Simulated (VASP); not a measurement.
# CdI2 (P-3m1) in VASP: a series of runs

Runs on CdI2. Level: PBEsol. Tasks: single point.

All numbers are computed with VASP 6.6.1; they aren't measurements. Logs are shortened: lines on timing, memory, paths and dates and some standing lists are left out, and cuts for length are marked.

### 1 The cell of the first run

The structure is trigonal, space group P-3m1 (No. 164). The conventional cell has a = 4.263 Å, b = 4.263 Å, c = 6.930 Å, α = 90.00°, β = 90.00°, γ = 120.00°. Cd (site symmetry -3m) has 6 I at 2.98 Å within 3.9 Å. Within 3.9 Å of I (site symmetry 3m) lie 3 Cd at 2.98 Å.

### 2 Single point, PBEsol (in-plane strain +0.01, then relaxed in part)

File INCAR:

```
SYSTEM = CdI2
PREC = Accurate
ENCUT = 500
EDIFF = 1E-6
ISMEAR = 0
SIGMA = 0.01
LREAL = .FALSE.
LASPH = .TRUE.
NELM = 120
ALGO = Normal
ISIF = 2
LWAVE = .FALSE.
LCHARG = .FALSE.
GGA = PS
NBANDS = 20
GGA_COMPAT = .FALSE.
```

File KPOINTS:

```
regular mesh
0
G
  6 6 4
  0 0 0
```

File POSCAR:

```
CdI2
1.0
    4.2628146057      0.0000000000      0.0000000000
   -2.1314073029      3.6917057402      0.0000000000
    0.0000000000      0.0000000000      6.9301638864
Cd I
1 2
Direct
    0.0000000000      0.0000000000      0.0000000000
    0.3333333333      0.6666666667      0.2431421818
    0.6666666667      0.3333333333      0.7568578182
```

Potentials or basis: VASP PAW PBE potentials, release 64 (Cd, I).

The run is started by

```
$ cat potpaw_PBE.64/Cd/POTCAR potpaw_PBE.64/I/POTCAR > POTCAR
$ mpirun -np 1 vasp_std > vasp.out
```

OUTCAR:

```text
SYSTEM = CdI2
   PREC = Accurate
   ENCUT = 500
   EDIFF = 1E-6
   ISMEAR = 0
   LREAL = .FALSE.
   LASPH = .TRUE.
   NELM = 120
   ISIF = 2
   GGA = PS

 ion  position               nearest neighbor table
   1  0.000  0.000  0.000-   2 2.98   3 2.98   3 2.98   2 2.98   3 2.98   2 2.98
   2  0.333  0.667  0.243-   1 2.98   1 2.98   1 2.98
   3  0.667  0.333  0.757-   1 2.98   1 2.98   1 2.98

  LATTYP: Found a hexagonal cell.
 ALAT       =     4.2628146057
 C/A-ratio  =     1.6257249089

  Lattice vectors:

 A1 = (   4.2628146057,   0.0000000000,   0.0000000000)
 A2 = (  -2.1314073029,   3.6917057402,   0.0000000000)
 A3 = (   0.0000000000,   0.0000000000,   6.9301638864)

Analysis of symmetry for initial positions (statically):
=====================================================================
 Subroutine PRICEL returns:
 Original cell was already a primitive cell.

 Routine SETGRP: Setting up the symmetry group for a
 hexagonal supercell.

 Subroutine GETGRP returns: Found 12 space group operations
 (whereof 12 operations were pure point group operations)
 out of a pool of 24 trial point group operations.

The static configuration has the point symmetry D_3d.

Analysis of symmetry for dynamics (positions and initial velocities):
=====================================================================
 Subroutine PRICEL returns:
 Original cell was already a primitive cell.

 Routine SETGRP: Setting up the symmetry group for a
 hexagonal supercell.

 Subroutine GETGRP returns: Found 12 space group operations
 (whereof 12 operations were pure point group operations)
 out of a pool of 24 trial point group operations.

The dynamic configuration has the point symmetry D_3d.

 Subroutine INISYM returns: Found 12 space group operations
 (whereof 12 operations are pure point group operations),
 and found     1 'primitive' translations

----------------------------------------------------------------------------------------

                                     Primitive cell

  volume of cell :     109.0604

  direct lattice vectors                    reciprocal lattice vectors
     4.262814606  0.000000000  0.000000000     0.234586791  0.135438747  0.000000000
    -2.131407303  3.691705740  0.000000000     0.000000000  0.270877494  0.000000000
     0.000000000  0.000000000  6.930163886     0.000000000  0.000000000  0.144296732

  length of vectors
     4.262814606  4.262814606  6.930163886     0.270877494  0.270877494  0.144296732

  position of ions in fractional coordinates (direct lattice)
     0.000000000  0.000000000  0.000000000
     0.333333333  0.666666667  0.243142182
     0.666666667  0.333333333  0.756857818

  ion indices of the primitive-cell ions
   primitive index   ion index
                 1           1
                 2           2
                 3           3

----------------------------------------------------------------------------------------

 KPOINTS: regular mesh

Automatic generation of k-mesh.
 Grid dimensions read from file:
 generate k-points for:    6    6    4

 Generating k-lattice:

  Cartesian coordinates                     Fractional coordinates (reciprocal lattice)
     0.039097799  0.022573125  0.000000000     0.166666667  0.000000000  0.000000000
     0.000000000  0.045146249  0.000000000     0.000000000  0.166666667  0.000000000
     0.000000000  0.000000000  0.036074183     0.000000000  0.000000000  0.250000000

  Length of vectors
     0.045146249  0.045146249  0.036074183

  Shift w.r.t. Gamma in fractional coordinates (k-lattice)
     0.000000000  0.000000000  0.000000000

 Subroutine IBZKPT returns following result:
 ===========================================

 Found     24 irreducible k-points:

 Following reciprocal coordinates:
            Coordinates               Weight
  0.000000  0.000000  0.000000      1.000000
  0.166667  0.000000  0.000000      6.000000
  0.333333  0.000000  0.000000      6.000000
  0.500000  0.000000  0.000000      3.000000
  0.166667  0.166667  0.000000      6.000000
  0.333333  0.166667  0.000000     12.000000
[... 16 lines left out ...]
  0.333333  0.166667  0.500000     12.000000
  0.333333  0.333333  0.500000      2.000000
   k-points           NKPTS =     24   k-points in BZ     NKDIM =     24   number of bands    NBANDS=     20
   number of dos      NEDOS =    301   number of ions     NIONS =      3
   total plane-waves  NPLWV =  55296
   dimension x,y,z NGX =    32 NGY =   32 NGZ =   54
   dimension x,y,z NGXF=    64 NGYF=   64 NGZF=  108
   ions per type =               1   2
   NGX,Y,Z   is equivalent  to a cutoff of  12.48, 12.48, 12.95 a.u.
   NGXF,Y,Z  is equivalent  to a cutoff of  24.96, 24.96, 25.91 a.u.
 SYSTEM =  CdI2
   PREC   = accura    normal or accurate (medium, high low for compatibility)
   ISTART =      0    job   : 0-new  1-cont  2-samecut
   ICHARG =      2    charge: 1-file 2-atom 10-const
   ISPIN  =      1    spin polarized calculation?
   LNONCOLLINEAR =      F non collinear calculations
   LSORBIT =      F    spin-orbit coupling
   LASPH  =      T    aspherical Exc in radial PAW
   ENCUT  =  500.0 eV  36.75 Ry    6.06 a.u.   7.77  7.77 12.64*2*pi/ulx,y,z
   NELM   =    120;   NELMIN=  2; NELMDL= -5     # of ELM steps
   EDIFF  = 0.1E-05   stopping-criterion for ELM
   LREAL  =      F    real-space projection
   EDIFFG = 0.1E-04   stopping-criterion for IOM
   NSW    =      0    number of steps for IOM
   IBRION =     -1    ionic relax: 0-MD 1-quasi-New 2-CG
   NFREE  =      0    steps in history (QN), initial steepest desc. (CG)
   ISIF   =      2    stress and relaxation
   ISYM   =      2    0-nonsym 1-usesym 2-fastsym
   POTIM  = 0.5000    time-step for ionic-motion
   TEBEG  =    0.0;   TEEND  =   0.0 temperature during run
   PSTRESS=    0.0 pullay stress
   NELECT =      26.0000    total number of electrons
   NUPDOWN=      -1.0000    fix difference up-down
   EMIN   =  10.00;   EMAX   =-10.00  energy-range for DOS
   EFERMI =   0.00;   METHOD = LEGACY
   ISMEAR =     0;   SIGMA  =   0.01  broadening in eV -4-tet -1-fermi 0-gaus
   EFERMI_NEDOS =   21; number of points for ismear=-14 and -15
   IALGO  =     38    algorithm
   IMIX   =      4    mixing-type and parameters
     AMIX     =   0.40;   BMIX     =  1.00
     AMIX_MAG =   1.60;   BMIX_MAG =  1.00
  volume/ion in A,a.u.               =      36.35       245.33
  Fermi-wavevector in a.u.,A,eV,Ry     =   1.015103  1.918267 14.019917  1.030435
  Thomas-Fermi vector in A             =   2.148370
   LORBIT       =      0    0 simple, 1 ext, 2 COOP (PROOUT), +10 PAW based schemes
   GGA     = PS    functional components
   LHFCALC =     F    Hartree Fock is set to
   AEXX    =    0.0000 exact exchange contribution
   IVDW    =     0    specifies the selected vdW correction
   LEPSILON=     F    determine dielectric tensor
   LRPA    =     F    only Hartree local field effects (RPA)
 non-spin polarized calculation
 Gauss-broadening in eV      SIGMA  =   0.01
  energy-cutoff  :      500.00
  volume of cell :      109.06
 maximum number of plane-waves:      2790
 NGX is ok and might be reduce to    32

 number of electron      25.9999995 magnetization

 Free energy of the ion-electron system (eV)
  ---------------------------------------------------
  ext. energy  EPLUGINS =         0.00000000
  ---------------------------------------------------
  free energy    TOTEN  =        -6.37340218 eV

  energy without entropy =       -6.37340218  energy(sigma->0) =       -6.37340218

 E-fermi :   1.7952     XC(G=0):  -8.6423

 val. band max:        1.7106775055   @ k =   0.1667   0.0000   0.2500
 cond. band min:       4.0885670049   @ k =   0.5000   0.0000   0.5000
 fundamental gap:      2.3778894995
 Fermi energy:         1.7951729624

 k-point     1 :       0.0000    0.0000    0.0000
  band No.  band energies     occupation
      1     -10.4019      2.00000
      2      -9.6976      2.00000
      3      -5.8128      2.00000
      4      -5.8128      2.00000
      5      -5.6878      2.00000
      6      -5.6011      2.00000
[... 12 lines left out ...]
     19      10.7299      0.00000
     20      10.7827      0.00000

 k-point     2 :       0.1667    0.0000    0.0000
  band No.  band energies     occupation
      1     -10.2697      2.00000
      2      -9.6814      2.00000
      3      -5.7934      2.00000
      4      -5.7467      2.00000
      5      -5.6590      2.00000
      6      -5.6072      2.00000
[... 12 lines left out ...]
     19       9.8662      0.00000
     20      10.6306      0.00000

 k-point     3 :       0.3333    0.0000    0.0000
  band No.  band energies     occupation
      1      -9.9651      2.00000
      2      -9.6622      2.00000
      3      -5.7729      2.00000
      4      -5.6872      2.00000
      5      -5.6044      2.00000
      6      -5.5646      2.00000
[... 12 lines left out ...]
     19      10.0844      0.00000
     20      10.6399      0.00000

 k-point     4 :       0.5000    0.0000    0.0000
  band No.  band energies     occupation
      1      -9.7289      2.00000
      2      -9.7191      2.00000
      3      -5.7717      2.00000
      4      -5.6981      2.00000
      5      -5.5910      2.00000
      6      -5.5380      2.00000
[... 12 lines left out ...]
     19      10.6731      0.00000
     20      11.1765      0.00000

 k-point     5 :       0.1667    0.1667    0.0000
  band No.  band energies     occupation
      1     -10.0507      2.00000
      2      -9.6618      2.00000
      3      -5.7687      2.00000
      4      -5.6689      2.00000
      5      -5.6277      2.00000
      6      -5.5817      2.00000
[... 12 lines left out ...]
     19       8.8892      0.00000
     20      11.0150      0.00000
[... 353 lines left out ...]
      6      -5.5380      2.00000
[... 12 lines left out ...]
     19      11.1326      0.00000
     20      11.2300      0.00000

 k-point    22 :       0.1667    0.1667    0.5000
  band No.  band energies     occupation
      1      -9.9472      2.00000
      2      -9.7761      2.00000
      3      -5.7651      2.00000
      4      -5.6819      2.00000
      5      -5.6249      2.00000
      6      -5.5945      2.00000
[... 12 lines left out ...]
     19       9.7356      0.00000
     20      10.5544      0.00000

 k-point    23 :       0.3333    0.1667    0.5000
  band No.  band energies     occupation
      1      -9.7491      2.00000
      2      -9.6973      2.00000
      3      -5.7278      2.00000
      4      -5.6689      2.00000
      5      -5.5897      2.00000
      6      -5.5560      2.00000
[... 12 lines left out ...]
     19       9.9029      0.00000
     20      11.0072      0.00000

 k-point    24 :       0.3333    0.3333    0.5000
  band No.  band energies     occupation
      1      -9.6767      2.00000
      2      -9.6767      2.00000
      3      -5.6384      2.00000
      4      -5.6384      2.00000
      5      -5.5721      2.00000
      6      -5.5560      2.00000
[... 12 lines left out ...]
     19      10.5653      0.00000
     20      10.5655      0.00000

------------------------ aborting loop because EDIFF is reached ----------------------------------------

  FORCE on cell =-STRESS in cart. coord.  units (eV):
  Direction    XX          YY          ZZ          XY          YZ          ZX
  --------------------------------------------------------------------------------------
  -------------------------------------------------------------------------------------
  Total       -0.2407479     -0.2407479      0.0621971      0.0000000      0.0000000     -0.0000000
  in kB       -3.5367639     -3.5367639      0.9137218      0.0000000      0.0000000     -0.0000000
  external PRESSURE =      -2.0532687 kB  Pullay stress =       0.0000000 kB

 VOLUME and BASIS-vectors are now :
 -----------------------------------------------------------------------------
  energy-cutoff  :      500.00
  volume of cell :      109.06
      direct lattice vectors                 reciprocal lattice vectors
     4.262814606  0.000000000  0.000000000     0.234586791  0.135438747  0.000000000
    -2.131407303  3.691705740  0.000000000     0.000000000  0.270877494  0.000000000
     0.000000000  0.000000000  6.930163886     0.000000000  0.000000000  0.144296732

 POSITION                                       TOTAL-FORCE (eV/Angst)
 -----------------------------------------------------------------------------------
      0.00000      0.00000      0.00000        -0.000000      0.000000     -0.000000
     -0.00000      2.46114      1.68502        -0.000000      0.000000      0.024877
      2.13141      1.23057      5.24515         0.000000     -0.000000     -0.024877
 -----------------------------------------------------------------------------------
    total drift:                                0.000000      0.000000     -0.000000

  FREE ENERGIE OF THE ION-ELECTRON SYSTEM (eV)
  ---------------------------------------------------
  free  energy   TOTEN  =        -6.3734021819 eV

  energy  without entropy=       -6.3734021819  energy(sigma->0) =       -6.37340218
```

It took 66 s on 1 thread of Intel Xeon 8259CL, shared host; peak memory 0.24 GiB.

What came out:

- Free energy: -6.3734 eV
- Pressure: -0.2 GPa
- Largest force: 0.025 eV/Å
- Band gap on the k mesh: 2.38 eV (least direct gap 2.53 eV)

Forces on the atoms (eV/Å):
```
Cd   0.000  0.000  0.000
I    0.000  0.000  0.025
I    0.000  0.000 -0.025
```

Levels at points of the mesh, in eV from the valence-band top:
```
           k point  band 9  band 10  band 11  band 12  band 13  band 14  band 15  band 16  band 17  band 18
(0.00, 0.00, 0.00)   -0.32    -0.32    -0.13    -0.13    -0.12     2.41     4.31     6.22     6.22     8.14
(0.50, 0.00, 0.00)   -2.79    -1.90    -1.53    -0.62    -0.11     2.62     4.93     5.94     6.53     7.61
(0.00, 0.00, 0.50)   -1.46    -0.42    -0.42    -0.01    -0.01     3.48     4.35     6.04     6.04     7.89
(0.50, 0.00, 0.50)   -3.16    -1.37    -1.21    -0.44    -0.38     2.38     4.91     5.83     6.53     7.24
```

Caveat: the cell differs from its parent crystal (in-plane strain +0.01, then relaxed in part); the PAW data sets were made with another functional, which shifts forces and pressure a little; spin-orbit coupling is left out, which moves the levels of the heavy elements; this functional lacks dispersion, which binds layers or chains, so the pressure and a relaxed spacing across them are unreliable.

### 3 Single point, PBEsol (in-plane strain +0.01)

File INCAR:

```
PREC = Accurate
ENCUT = 500
EDIFF = 1E-6
ISMEAR = 0
SIGMA = 0.01
LREAL = False
LASPH = True
NELM = 120
ALGO = Normal
ISIF = 2
LWAVE = False
LCHARG = True
GGA = PS
LELF = True
LVHAR = True
NBANDS = 20
GGA_COMPAT = False
```

File KPOINTS:

```
regular mesh
0
Gamma
  6 6 4
```

File POSCAR:

```
CdI2
1.0
    4.2628146057      0.0000000000      0.0000000000
   -2.1314073029      3.6917057402      0.0000000000
    0.0000000000      0.0000000000      6.9341561893
Cd I
1 2
Direct
    0.0000000000      0.0000000000      0.0000000000
    0.3333333333      0.6666666667      0.2442538740
    0.6666666667      0.3333333333      0.7557461260
```

Potentials or basis: VASP PAW PBE potentials, release 64 (Cd, I).

The run is started by

```
$ cat potpaw_PBE.64/Cd/POTCAR potpaw_PBE.64/I/POTCAR > POTCAR
$ mpirun -np 1 vasp_std > vasp.out
```

It took 66 s on 1 thread of Intel Xeon 8259CL, shared host; peak memory 0.24 GiB.

The run converged. Its results:

```
Free energy            : -6.3734 eV
Pressure               : -0.4 GPa
Largest force          : 0.019 eV/Å
Band gap on the k mesh : 2.36 eV (least direct gap 2.52 eV)
```

Forces on the atoms (eV/Å):
```
Cd   0.000  0.000  0.000
I    0.000  0.000 -0.019
I    0.000  0.000  0.019
```

Stress tensor (GPa, compression positive):
```
-0.47  0.00  0.00
 0.00 -0.47  0.00
 0.00  0.00 -0.11
```

Levels at points of the mesh, in eV from the valence-band top:
```
           k point  band 11  band 12  band 13  band 14  band 15  band 16
(0.00, 0.00, 0.00)    -0.13    -0.13    -0.13     2.39     4.32     6.23
(0.50, 0.00, 0.00)    -1.52    -0.63    -0.12     2.61     4.92     5.92
(0.00, 0.00, 0.50)    -0.41    -0.01    -0.01     3.47     4.36     6.05
(0.50, 0.00, 0.50)    -1.21    -0.45    -0.39     2.36     4.89     5.81
```

Caveat: the cell differs from its parent crystal (in-plane strain +0.01); the PAW data sets were made with another functional, which shifts forces and pressure a little; spin-orbit coupling is left out, which moves the levels of the heavy elements; this functional lacks dispersion, which binds layers or chains, so the pressure and a relaxed spacing across them are unreliable. A k mesh can miss the band edges.

### 4 Single point, PBEsol (in-plane strain +0.02, then relaxed in part)

File INCAR:

```
PREC     = Accurate       # precision mode
ENCUT    = 500            # plane-wave cutoff, eV
EDIFF    = 1E-6           # SCF threshold, eV
ISMEAR   = 0              # smearing method
SIGMA    = 0.01           # smearing width, eV
LREAL    = False          # projectors in reciprocal space
LASPH    = True           # aspherical terms in the spheres
NELM     = 120            # most SCF steps
ALGO     = Normal         # electronic algorithm
ISIF     = 2              # what is computed and relaxed
LWAVE    = False          # write WAVECAR
LCHARG   = False          # write CHGCAR
GGA      = PS             # functional
NBANDS   = 20             # bands
GGA_COMPAT= False
```

File KPOINTS:

```
Automatic mesh
0
Gamma
  6 6 4
```

File POSCAR:

```
CdI2
1.0
    4.3050206909      0.0000000000      0.0000000000
   -2.1525103455      3.7282572822      0.0000000000
    0.0000000000      0.0000000000      6.8619565121
Cd I
1 2
Direct
    0.0000000000      0.0000000000      0.0000000000
    0.3333333333      0.6666666667      0.2427532291
    0.6666666667      0.3333333333      0.7572467709
```

The run is started by

```
$ cat potpaw_PBE.64/Cd/POTCAR potpaw_PBE.64/I/POTCAR > POTCAR
$ mpirun -np 1 vasp_std > vasp.out
```

Run time: 57 s. Hardware: 1 thread of Intel Xeon 8259CL, shared host; peak memory 0.24 GiB.

Results (log left out):

```
Free energy            : -6.3649 eV
Pressure               : -0.5 GPa
Largest force          : 0.024 eV/Å
Band gap on the k mesh : 2.37 eV (least direct gap 2.38 eV)
```

Forces in eV/Å, atoms in the order of the input:
```
Cd   0.000  0.000  0.000
I    0.000  0.000  0.024
I    0.000  0.000 -0.024
```

Stress tensor (GPa, compression positive):
```
-0.81  0.00  0.00
 0.00 -0.81  0.00
 0.00  0.00  0.10
```

Levels at points of the mesh, in eV from the valence-band top:
```
           k point  band 9  band 10  band 11  band 12  band 13  band 14  band 15  band 16  band 17  band 18
(0.00, 0.00, 0.00)   -0.32    -0.32    -0.16    -0.16    -0.01     2.37     4.28     6.17     6.17     8.17
(0.50, 0.00, 0.00)   -2.68    -1.81    -1.54    -0.56    -0.09     2.63     4.97     6.00     6.54     7.78
(0.00, 0.00, 0.50)   -1.36    -0.43    -0.43    -0.03    -0.03     3.41     4.33     5.98     5.98     7.95
(0.50, 0.00, 0.50)   -3.07    -1.36    -1.11    -0.39    -0.36     2.42     4.97     5.94     6.63     7.28
```

Caveat: the cell differs from its parent crystal (in-plane strain +0.02, then relaxed in part); the PAW data sets were made with another functional, which shifts forces and pressure a little; spin-orbit coupling is left out, which moves the levels of the heavy elements; this functional lacks dispersion, which binds layers or chains, so the pressure and a relaxed spacing across them are unreliable.

### 5 The runs side by side

| cell | gap on the mesh (eV) | pressure (GPa) | largest force (eV/Å) |
| --- | --- | --- | --- |
| a = 4.263, b = 4.263, c = 6.930 Å, angles 90.0, 90.0, 120.0°, 3 atoms, in-plane strain +0.01, then relaxed in part | 2.38 | -0.2 | 0.02 |
| a = 4.263, b = 4.263, c = 6.934 Å, angles 90.0, 90.0, 120.0°, 3 atoms, in-plane strain +0.01 | 2.36 | -0.4 | 0.02 |
| a = 4.305, b = 4.305, c = 6.862 Å, angles 90.0, 90.0, 120.0°, 3 atoms, in-plane strain +0.02, then relaxed in part | 2.37 | -0.5 | 0.02 |

Alike in all rows: task single point; level PBEsol; potentials or basis VASP PAW PBE potentials, release 64 (Cd, I); no spin polarisation; k mesh 6 × 6 × 4; cutoff (eV) 500; smearing gaussian 0.01 eV.

Caveats: the PAW data sets were made with another functional, which shifts forces and pressure a little; spin-orbit coupling is left out, which moves the levels of the heavy elements; this functional lacks dispersion, which binds layers or chains, so the pressure and a relaxed spacing across them are unreliable.

Absolute energies hang on the potentials; compare differences alone.
